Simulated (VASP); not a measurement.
Here is a VASP 6.6.1 calculation.

File INCAR:

```
SYSTEM = LiF
PREC = Accurate
ENCUT = 600
EDIFF = 1E-7
ISMEAR = -1
SIGMA = 0.03
LREAL = .FALSE.
LASPH = .TRUE.
NELM = 60
ALGO = Normal
ISIF = 3
LWAVE = .FALSE.
LCHARG = .FALSE.
GGA = PE
IBRION = 2
NSW = 100
EDIFFG = -0.005
```

File KPOINTS:

```
Automatic mesh
0
G
  14 14 14
  0 0 0
```

Contents of POSCAR:

```
LiF
1.0
    0.0000000000      2.2322827293      2.2322827293
    2.2322827293      0.0000000000      2.2322827293
    2.2322827293      2.2322827293      0.0000000000
Li F
1 1
Direct
    0.0000000000      0.0000000000      0.0000000000
    0.5000000000      0.5000000000      0.5000000000
```

Potentials or basis: VASP PAW PBE potentials, release 64 (Li_sv, F).

Launch:

```console
$ cat potpaw_PBE.64/Li_sv/POTCAR potpaw_PBE.64/F/POTCAR > POTCAR
$ mpirun -np 1 vasp_std > vasp.out
```

(1) What does it give for the space group after relaxing (to 0.1 Å)?

(2) Estimate the relaxed volume.

(3) What does it give for the band gap on the k mesh?

(4) Predict the relaxed cell.

Answers

(1) Fm-3m (No. 225).

(2) 8.33 Å³/atom.

(3) 8.91 eV.

(4) a = 2.867 Å, b = 2.867 Å, c = 2.867 Å, α = 60.00°, β = 60.00°, γ = 60.00°.

Caveat: the cutoff is under 1.25 times the usual one of these potentials, so pressure, stress and relaxed cells hold a basis-set (Pulay) error; the volume moved by over 15 % at a fixed basis, so the end points are rough.

A run of the PBE cell relaxation behind this (2 atoms in its input) took 95 s (wall time) on one MPI rank of Intel Xeon Platinum 8259CL (Skylake/Cascade Lake). The host was shared, so the time is rough.
